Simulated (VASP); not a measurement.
# HfC5 (F-43m) in VASP: notebook

Runs on HfC5. Level: PBE. Tasks: single point, relaxation of cell and atoms.

All numbers are computed with VASP 6.6.1; they aren't measurements. Logs are shortened: lines on timing, memory, paths and dates and some standing lists are left out, and cuts for length are marked.

## (1) The cell of the first run

Symmetry: F-43m, No. 216, cubic system. Conventional cell: a = 6.114 Å, b = 6.114 Å, c = 6.114 Å, α = 90.00°, β = 90.00°, γ = 90.00°. Hf (site symmetry -43m) has 16 C at 2.50 to 2.65 Å within 3.3 Å. C (site symmetry -43m) has 12 C at 2.62 Å and 4 Hf at 2.65 Å within 3.5 Å. C (site symmetry 3m) has 3 C at 1.59 Å within 2.1 Å.

The cell was generated, and may not be a known phase.

## (2) Single point, PBE

INCAR

```
ALGO     = Normal         # electronic algorithm
EDIFF    = 1E-6           # SCF threshold, eV
ENCUT    = 600            # plane-wave cutoff, eV
GGA      = PE             # functional
GGA_COMPAT= F            
ISIF     = 2              # what is computed and relaxed
ISMEAR   = 0              # smearing method
LASPH    = T              # aspherical terms in the spheres
LCHARG   = F              # write CHGCAR
LREAL    = F              # projectors in reciprocal space
LWAVE    = F              # write WAVECAR
NBANDS   = 24             # bands
NELM     = 120            # most SCF steps
PREC     = Accurate       # precision mode
SIGMA    = 0.1            # smearing width, eV
```

KPOINTS

```
k-points
0
Gamma
  10 10 10
```

POSCAR

```
HfC5
1.0
    0.0000000000      3.0571675720      3.0571675720
    3.0571675720      0.0000000000      3.0571675720
    3.0571675720      3.0571675720      0.0000000000
Hf C
1 5
Direct
    0.7500000000      0.7500000000      0.7500000000
    0.0000000000      0.0000000000      0.0000000000
    0.7754907510      0.4081697497      0.4081697497
    0.4081697497      0.7754907510      0.4081697497
    0.4081697497      0.4081697497      0.7754907510
    0.4081697497      0.4081697497      0.4081697497
```

Potentials or basis: VASP PAW PBE potentials, release 64 (Hf_pv, C).

Started as:

```
cat potpaw_PBE.64/Hf_pv/POTCAR potpaw_PBE.64/C/POTCAR > POTCAR
mpirun -np 1 vasp_std > vasp.out
```

OUTCAR:

```text
EDIFF = 1E-6
   ENCUT = 600
   GGA = PE
   ISIF = 2
   ISMEAR = 0
   LASPH = T
   LREAL = F
   NELM = 120
   PREC = Accurate

 ion  position               nearest neighbor table
   1  0.750  0.750  0.750-   3 2.50   4 2.50   5 2.50   6 2.50   6 2.50   6 2.50   3 2.50   4 2.50
                             4 2.50   3 2.50   5 2.50   5 2.50   2 2.65   2 2.65   2 2.65   2 2.65
   2  0.000  0.000  0.000-   1 2.65   1 2.65   1 2.65   1 2.65
   3  0.775  0.408  0.408-   4 1.59   5 1.59   6 1.59   1 2.50   1 2.50   1 2.50
   4  0.408  0.775  0.408-   3 1.59   5 1.59   6 1.59   1 2.50   1 2.50   1 2.50
   5  0.408  0.408  0.775-   3 1.59   4 1.59   6 1.59   1 2.50   1 2.50   1 2.50
   6  0.408  0.408  0.408-   3 1.59   4 1.59   5 1.59   1 2.50   1 2.50   1 2.50

  LATTYP: Found a face centered cubic cell.
 ALAT       =     6.1143351440

  Lattice vectors:

 A1 = (   0.0000000000,   3.0571675720,   3.0571675720)
 A2 = (   3.0571675720,   0.0000000000,   3.0571675720)
 A3 = (   3.0571675720,   3.0571675720,   0.0000000000)

Analysis of symmetry for initial positions (statically):
=====================================================================
 Subroutine PRICEL returns:
 Original cell was already a primitive cell.

 Routine SETGRP: Setting up the symmetry group for a
 face centered cubic supercell.

 Subroutine GETGRP returns: Found 24 space group operations
 (whereof 24 operations were pure point group operations)
 out of a pool of 48 trial point group operations.

The static configuration has the point symmetry T_d .

Analysis of symmetry for dynamics (positions and initial velocities):
=====================================================================
 Subroutine PRICEL returns:
 Original cell was already a primitive cell.

 Routine SETGRP: Setting up the symmetry group for a
 face centered cubic supercell.

 Subroutine GETGRP returns: Found 24 space group operations
 (whereof 24 operations were pure point group operations)
 out of a pool of 48 trial point group operations.

The dynamic configuration has the point symmetry T_d .

 Subroutine INISYM returns: Found 24 space group operations
 (whereof 24 operations are pure point group operations),
 and found     1 'primitive' translations

----------------------------------------------------------------------------------------

                                     Primitive cell

  volume of cell :      57.1462

  direct lattice vectors                    reciprocal lattice vectors
     0.000000000  3.057167572  3.057167572    -0.163550080  0.163550080  0.163550080
     3.057167572  0.000000000  3.057167572     0.163550080 -0.163550080  0.163550080
     3.057167572  3.057167572  0.000000000     0.163550080  0.163550080 -0.163550080

  length of vectors
     4.323487843  4.323487843  4.323487843     0.283277048  0.283277048  0.283277048

  position of ions in fractional coordinates (direct lattice)
     0.750000000  0.750000000  0.750000000
     0.000000000  0.000000000  0.000000000
     0.775490751  0.408169750  0.408169750
     0.408169750  0.775490751  0.408169750
     0.408169750  0.408169750  0.775490751
     0.408169750  0.408169750  0.408169750

  ion indices of the primitive-cell ions
   primitive index   ion index
                 1           1
                 2           2
                 3           3
                 4           4
                 5           5
                 6           6

----------------------------------------------------------------------------------------

 KPOINTS: k-points

Automatic generation of k-mesh.
 Grid dimensions read from file:
 generate k-points for:   10   10   10

 Generating k-lattice:

  Cartesian coordinates                     Fractional coordinates (reciprocal lattice)
    -0.016355008  0.016355008  0.016355008     0.100000000  0.000000000  0.000000000
     0.016355008 -0.016355008  0.016355008     0.000000000  0.100000000  0.000000000
     0.016355008  0.016355008 -0.016355008     0.000000000  0.000000000  0.100000000

  Length of vectors
     0.028327705  0.028327705  0.028327705

  Shift w.r.t. Gamma in fractional coordinates (k-lattice)
     0.000000000  0.000000000  0.000000000

 Subroutine IBZKPT returns following result:
 ===========================================

 Found     47 irreducible k-points:

 Following reciprocal coordinates:
            Coordinates               Weight
  0.000000  0.000000  0.000000      1.000000
  0.100000  0.000000  0.000000      8.000000
  0.200000  0.000000  0.000000      8.000000
  0.300000  0.000000  0.000000      8.000000
  0.400000  0.000000  0.000000      8.000000
  0.500000  0.000000  0.000000      4.000000
[... 16 lines left out ...]
  0.300000  0.300000  0.000000      6.000000
  0.400000  0.300000  0.000000     24.000000
 [... further k-points ...]
   k-points           NKPTS =     47   k-points in BZ     NKDIM =     47   number of bands    NBANDS=     24
   number of dos      NEDOS =    301   number of ions     NIONS =      6
   total plane-waves  NPLWV =  46656
   dimension x,y,z NGX =    36 NGY =   36 NGZ =   36
   dimension x,y,z NGXF=    72 NGYF=   72 NGZF=   72
   ions per type =               1   5
   NGX,Y,Z   is equivalent  to a cutoff of  13.84, 13.84, 13.84 a.u.
   NGXF,Y,Z  is equivalent  to a cutoff of  27.69, 27.69, 27.69 a.u.
 SYSTEM =  unknown system
   PREC   = accura    normal or accurate (medium, high low for compatibility)
   ISTART =      0    job   : 0-new  1-cont  2-samecut
   ICHARG =      2    charge: 1-file 2-atom 10-const
   ISPIN  =      1    spin polarized calculation?
   LNONCOLLINEAR =      F non collinear calculations
   LSORBIT =      F    spin-orbit coupling
   LASPH  =      T    aspherical Exc in radial PAW
   ENCUT  =  600.0 eV  44.10 Ry    6.64 a.u.   8.64  8.64  8.64*2*pi/ulx,y,z
   NELM   =    120;   NELMIN=  2; NELMDL= -5     # of ELM steps
   EDIFF  = 0.1E-05   stopping-criterion for ELM
   LREAL  =      F    real-space projection
[... 7 lines left out ...]
   TEBEG  =    0.0;   TEEND  =   0.0 temperature during run
   PSTRESS=    0.0 pullay stress
   NELECT =      30.0000    total number of electrons
   NUPDOWN=      -1.0000    fix difference up-down
   EMIN   =  10.00;   EMAX   =-10.00  energy-range for DOS
   EFERMI =   0.00;   METHOD = LEGACY
   ISMEAR =     0;   SIGMA  =   0.10  broadening in eV -4-tet -1-fermi 0-gaus
   EFERMI_NEDOS =   21; number of points for ismear=-14 and -15
   IALGO  =     38    algorithm
   IMIX   =      4    mixing-type and parameters
     AMIX     =   0.40;   BMIX     =  1.00
     AMIX_MAG =   1.60;   BMIX_MAG =  1.00
  volume/ion in A,a.u.               =       9.52        64.27
  Fermi-wavevector in a.u.,A,eV,Ry     =   1.320645  2.495657 23.729956  1.744103
  Thomas-Fermi vector in A             =   2.450456
   LORBIT       =      0    0 simple, 1 ext, 2 COOP (PROOUT), +10 PAW based schemes
   GGA     = PE    functional components
   LHFCALC =     F    Hartree Fock is set to
   AEXX    =    0.0000 exact exchange contribution
   IVDW    =     0    specifies the selected vdW correction
   LEPSILON=     F    determine dielectric tensor
   LRPA    =     F    only Hartree local field effects (RPA)
 non-spin polarized calculation
 Gauss-broadening in eV      SIGMA  =   0.10
  energy-cutoff  :      600.00
  volume of cell :       57.15
 maximum number of plane-waves:      1924
   NGX = 17   NGY = 17   NGZ = 17

 number of electron      29.9999999 magnetization

 Free energy of the ion-electron system (eV)
  ---------------------------------------------------
  ext. energy  EPLUGINS =         0.00000000
  ---------------------------------------------------
  free energy    TOTEN  =       -42.41135160 eV

  energy without entropy =      -42.39985862  energy(sigma->0) =      -42.40560511

 E-fermi :   6.0903     XC(G=0): -11.9883

 val. band max:        6.0874253028   @ k =  -0.3000   0.1000   0.0000
 cond. band min:       6.1213135362   @ k =   0.5000   0.5000   0.0000
 fundamental gap:      0.0338882334
 Fermi energy:         6.0902745159

 k-point     1 :       0.0000    0.0000    0.0000
  band No.  band energies     occupation
      1     -25.3169      2.00000
      2     -25.3169      2.00000
      3     -25.3169      2.00000
      4     -14.8542      2.00000
      5      -4.7099      2.00000
      6      -3.9546      2.00000
[... 16 lines left out ...]
     23      13.2873      0.00000
     24      13.2873      0.00000

 k-point     2 :       0.1000    0.0000    0.0000
  band No.  band energies     occupation
      1     -25.3235      2.00000
      2     -25.3178      2.00000
      3     -25.3178      2.00000
      4     -14.8261      2.00000
      5      -5.1091      2.00000
      6      -3.9371      2.00000
[... 16 lines left out ...]
     23      13.3005      0.00000
     24      13.4783      0.00000

 k-point     3 :       0.2000    0.0000    0.0000
  band No.  band energies     occupation
      1     -25.3408      2.00000
      2     -25.3202      2.00000
      3     -25.3202      2.00000
      4     -14.7529      2.00000
      5      -5.5814      2.00000
      6      -3.8934      2.00000
[... 16 lines left out ...]
     23      13.3354      0.00000
     24      13.5051      0.00000
[... 514 lines left out ...]
 k-point    23 :       0.3000    0.3000    0.0000
  band No.  band energies     occupation
      1     -25.3639      2.00000
      2     -25.3317      2.00000
      3     -25.3317      2.00000
      4     -14.6019      2.00000
      5      -5.7616      2.00000
      6      -3.9466      2.00000
[... 16 lines left out ...]
     23      12.2395      0.00000
     24      12.2395      0.00000

 k-point    24 :       0.4000    0.3000    0.0000
  band No.  band energies     occupation
      1     -25.3737      2.00000
      2     -25.3363      2.00000
      3     -25.3343      2.00000
      4     -14.5461      2.00000
      5      -5.7155      2.00000
      6      -4.0683      2.00000
[... 16 lines left out ...]
     23      12.0484      0.00000
     24      12.1178      0.00000

 [... further k-points ...]

------------------------ aborting loop because EDIFF is reached ----------------------------------------

  FORCE on cell =-STRESS in cart. coord.  units (eV):
  Direction    XX          YY          ZZ          XY          YZ          ZX
  --------------------------------------------------------------------------------------
  -------------------------------------------------------------------------------------
  Total       -0.2889233     -0.2889233     -0.2889233      0.0000000      0.0000000      0.0000000
  in kB       -8.1003805     -8.1003805     -8.1003805      0.0000000      0.0000000      0.0000000
  external PRESSURE =      -8.1003805 kB  Pullay stress =       0.0000000 kB

 VOLUME and BASIS-vectors are now :
 -----------------------------------------------------------------------------
  energy-cutoff  :      600.00
  volume of cell :       57.15
      direct lattice vectors                 reciprocal lattice vectors
     0.000000000  3.057167572  3.057167572    -0.163550080  0.163550080  0.163550080
     3.057167572  0.000000000  3.057167572     0.163550080 -0.163550080  0.163550080
     3.057167572  3.057167572  0.000000000     0.163550080  0.163550080 -0.163550080

 POSITION                                       TOTAL-FORCE (eV/Angst)
 -----------------------------------------------------------------------------------
      4.58575      4.58575      4.58575         0.000000      0.000000      0.000000
      0.00000      0.00000      0.00000         0.000000      0.000000      0.000000
      2.49569      3.61865      3.61865        -0.057847      0.057847      0.057847
      3.61865      2.49569      3.61865         0.057847     -0.057847      0.057847
      3.61865      3.61865      2.49569         0.057847      0.057847     -0.057847
      2.49569      2.49569      2.49569        -0.057847     -0.057847     -0.057847
 -----------------------------------------------------------------------------------
    total drift:                               -0.000000     -0.000000     -0.000000

  FREE ENERGIE OF THE ION-ELECTRON SYSTEM (eV)
  ---------------------------------------------------
  free  energy   TOTEN  =       -42.4113516049 eV

  energy  without entropy=      -42.3998586169  energy(sigma->0) =      -42.40560511
```

Run time: 1.8 min. Hardware: 1 thread of Intel Xeon 8481C, shared host; peak memory 0.24 GiB.

What came out:

```yaml
Free_energy: -42.4114 eV
Pressure: -0.8 GPa
Largest_force: 0.100 eV/Å
Band_gap_on_the_k_mesh: zero (bands 15 and 16 overlap by 1.76 eV)
```

Forces on the atoms (eV/Å):
```
Hf   0.000  0.000  0.000
C    0.000  0.000  0.000
C   -0.058  0.058  0.058
C    0.058 -0.058  0.058
C    0.058  0.058 -0.058
C   -0.058 -0.058 -0.058
```

Levels at points of the mesh, in eV from the Fermi level:
```csv
k point,band 12,band 13,band 14,band 15,band 16,band 17,band 18,band 19
"(0.00, 0.00, 0.00)",-2.91,-2.91,-2.91,-0.82,-0.82,-0.82,5.50,5.50
"(0.50, 0.00, 0.00)",-2.28,-2.28,-2.24,0.77,1.27,1.27,2.73,2.73
"(0.50, 0.50, 0.00)",-2.30,-2.05,-1.66,-0.15,0.03,0.03,0.09,3.81
```

Caveat: spin-orbit coupling is left out, which moves the levels of the heavy elements.

## (3) Relaxation of cell and atoms, PBE

This run uses another cell than the first one, of 15.10 Å³/atom.

INCAR

```
SYSTEM = HfC5
  ALGO = Normal
  EDIFF = 1E-7
  EDIFFG = -0.04
  ENCUT = 600
  GGA = PE
  GGA_COMPAT = .False.
  IBRION = 2
  ISIF = 3
  ISMEAR = 0
  LASPH = .True.
  LCHARG = .False.
  LREAL = .False.
  LWAVE = .False.
  NELM = 120
  NELMIN = 4
  NSW = 90
  PREC = Accurate
  SIGMA = 0.1
```

KPOINTS

```
k-points
0
Gamma
  4 4 4
  0 0 0
```

POSCAR

```
HfC5
1.0
    0.0000000000      3.5647878600      3.5647878600
    3.5647878600      0.0000000000      3.5647878600
    3.5647878600      3.5647878600      0.0000000000
Hf C
1 5
Direct
    0.7500000000      0.7500000000      0.7500000000
    0.0000000000      0.0000000000      0.0000000000
    0.4279621900      0.4279621900      0.4279621900
    0.4279621900      0.4279621900      0.7161134300
    0.4279621900      0.7161134300      0.4279621900
    0.7161134300      0.4279621900      0.4279621900
```

Potentials or basis: VASP PAW PBE potentials, release 64 (Hf_pv, C).

Started as:

```
cat potpaw_PBE.64/Hf_pv/POTCAR potpaw_PBE.64/C/POTCAR > POTCAR
mpirun -np 1 vasp_std > vasp.out
```

It took 2.4 min on 1 thread of Intel Xeon 8481C, shared host; peak memory 0.25 GiB.

The run converged. Its results:

```
Free energy                           : -42.4199 eV
Relaxed volume                        : 9.49 Å³/atom
Relaxed cell                          : a = 4.319 Å, b = 4.319 Å, c = 4.319 Å, α = 60.00°, β = 60.00°, γ = 60.00°
Space group after relaxing (to 0.1 Å) : F-43m (No. 216)
Energy gained by relaxing             : 866.2 meV/atom
Ionic steps                           : 7
Pressure after relaxing               : -0.4 GPa
Largest force after relaxing          : 0.005 eV/Å
Band gap on the k mesh                : zero (bands 15 and 16 overlap by 1.62 eV)
```

Forces in eV/Å, atoms in the order of the input:
```
Hf   0.000  0.000  0.000
C    0.000  0.000  0.000
C    0.003  0.003  0.003
C   -0.003 -0.003  0.003
C   -0.003  0.003 -0.003
C    0.003 -0.003 -0.003
```

The path:
```
step  energy change (eV)  largest force (eV/Å)  pressure (GPa)  volume (Å³)
   1              0.0000                6.9830           -9.45        90.60
   2             -1.1453                3.8241          -33.21        79.42
   3             -2.0399                1.1827          -27.14        84.93
   4             -5.1761                0.6595           -3.15        57.26
   5             -5.1786                0.6462           -2.09        56.82
   6             -5.1606                1.0010            2.13        57.15
   7             -5.1969                0.0049           -0.42        56.96
```

Final structure:
```cif
data_structure
_symmetry_space_group_name_H-M 'P 1'
_symmetry_Int_Tables_number 1
_cell_length_a 4.3188
_cell_length_b 4.3188
_cell_length_c 4.3188
_cell_angle_alpha 60.000
_cell_angle_beta 60.000
_cell_angle_gamma 60.000
_cell_volume 56.96
loop_
_atom_site_label
_atom_site_type_symbol
_atom_site_fract_x
_atom_site_fract_y
_atom_site_fract_z
_atom_site_occupancy
Hf1 Hf 0.75000 0.75000 0.75000 1
C1 C 0.00000 0.00000 0.00000 1
C2 C 0.40809 0.40809 0.40809 1
C3 C 0.40809 0.40809 0.77574 1
C4 C 0.40809 0.77574 0.40809 1
C5 C 0.77574 0.40809 0.40809 1
```

Levels at points of the mesh, in eV from the Fermi level:
```tsv
k point	band 13	band 14	band 15	band 16	band 17	band 18	band 19
(0.00, 0.00, 0.00)	-3.02	-3.02	-0.90	-0.90	-0.90	5.45	5.45
(0.50, 0.00, 0.00)	-2.38	-2.34	0.69	1.19	1.19	2.64	2.64
(0.50, 0.50, 0.00)	-2.15	-1.75	-0.22	-0.06	-0.06	0.00	3.73
```

Caveat: the k points lie up to 0.45 Å⁻¹ apart in the final cell, too coarse for converged energies and pressures of a metal; the volume moved by over 15 % at a fixed basis, so the end points are rough; spin-orbit coupling is left out, which moves the levels of the heavy elements.

The gap in the log of VASP goes by the Fermi energy; the results here count the filled bands.